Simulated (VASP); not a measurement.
Write the native input for VASP 6.6.1 that does the following.

* Task: relaxation of cell and atoms
* Functional: PBE
* Potentials or basis: VASP PAW PBE potentials, release 64 (Se)
* Cutoff: 600 eV
* k mesh: 14 × 14 × 14
* Occupations: fermi-dirac, width 0.08 eV
* Spin: no spin polarisation
* Target pressure: 130 GPa
* Dipole correction: no
* Further INCAR settings: ALGO = Normal; EDIFF = 1e-06; IBRION = 2; EDIFFG = -0.005; NSW = 60; ISIF = 3

The structure of Se lies in POSCAR:

```
Se
1.0
    1.5934280738     -0.9199661273      2.8150562637
    0.0000000000      1.8399322546      2.8150562637
   -1.5934280738     -0.9199661273      2.8150562637
Se
2
Direct
    0.2320000000      0.2320000000      0.2320000000
   -0.2320000000     -0.2320000000     -0.2320000000
```

The input as run:

INCAR

```
  PREC = Accurate
  ENCUT = 600
  EDIFF = 1E-6
  ISMEAR = -1
  SIGMA = 0.08
  LREAL = False
  LASPH = True
  NELM = 100
  ALGO = Normal
  ISIF = 3
  LWAVE = False
  LCHARG = False
  GGA = PE
  IBRION = 2
  NSW = 60
  EDIFFG = -0.005
  PSTRESS = 1300.0
```

KPOINTS

```
Automatic mesh
0
Gamma
  14 14 14
```

Potentials or basis: VASP PAW PBE potentials, release 64 (Se).

Launch:

```sh
$ cat potpaw_PBE.64/Se/POTCAR > POTCAR
$ mpirun -np 1 vasp_std > vasp.out
```

It gave:

| Quantity | Value |
| --- | --- |
| Relaxed volume | 11.80 Å³/atom |
| Relaxed cell | a = 4.404 Å, b = 4.404 Å, c = 4.404 Å, α = 33.84°, β = 33.84°, γ = 33.84° |
| Space group after relaxing (to 0.1 Å) | Fm-3m (No. 225) |
| Energy change on relaxing (the run minimises the enthalpy) | -902.9 meV/atom |
| Ionic steps | 33 |
| Pressure after relaxing | 130.0 GPa |
| Largest force after relaxing | 0.004 eV/Å |
| Band gap on the k mesh | zero (bands 6 and 7 overlap by 11.47 eV) |

Caveat: the cell is relaxed towards a set pressure, so the run minimises the enthalpy, not the energy; a cell axis changed by over 15 % at a fixed basis, so the end point is rough.

Run time: 34 min on 1 thread of Intel Xeon 8259CL, with other jobs on the host, peak memory 0.27 GiB.
